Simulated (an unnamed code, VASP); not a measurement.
**KBr3: VASP beside the unnamed code**

```xyz
4
Lattice="5.1688 0.0000 0.0000 0.0000 5.1688 0.0000 0.0000 0.0000 5.2302" Properties=species:S:1:pos:R:3 pbc="T T T"
K     0.0000    0.0000    0.0000
Br    2.5844    2.5844    0.0000
Br    0.0000    2.5844    2.6151
Br    2.5844    0.0000    2.6151
```

Change from the starting cell: species swapped into the SrPb3 type (P4/mmm, No. 123).

Alike in both runs: task single point; functional PBE; k mesh 4 × 4 × 4; occupations gaussian, width 0.1 eV; no spin polarisation.

```csv
,VASP,unnamed code
version,VASP 6.6.1,unnamed code
potentials or method,"VASP PAW PBE potentials, release 64 (K_sv, Br)","scalar-relativistic, plane waves, PAW"
plane-wave cutoff (eV),520,420
valence electrons in the cell,30,30
```

```csv
,VASP,unnamed code,unnamed code less VASP
gap on the k mesh at the Fermi level (eV),none,none,-
pressure (GPa),-1.5,-1.5,-0.01
"traceless stress, the component that is largest in VASP (GPa)",0.09,0.09,+0.003
```

A gap of «none» marks a metal or a gap that the smearing closes.

How long it took:

|  | VASP | unnamed code |
| --- | --- | --- |
| wall time | not given | 3 s |
| run on | 1 core | 1 thread |
| processor | Intel Xeon 6975P-C (Granite Rapids) | Arm Neoverse V1 |
| launch command | `mpirun -np 1 vasp_std > vasp.out` | `dft run input.yaml --threads 1 --pin off --max-ram 2048MiB --backend cpu --events-out ev --progress --plain --runs-dir out` |

Each time is that of a single run on a shared host, so it is rough. A run may also have computed things that aren't shown. The unnamed code was a development build.
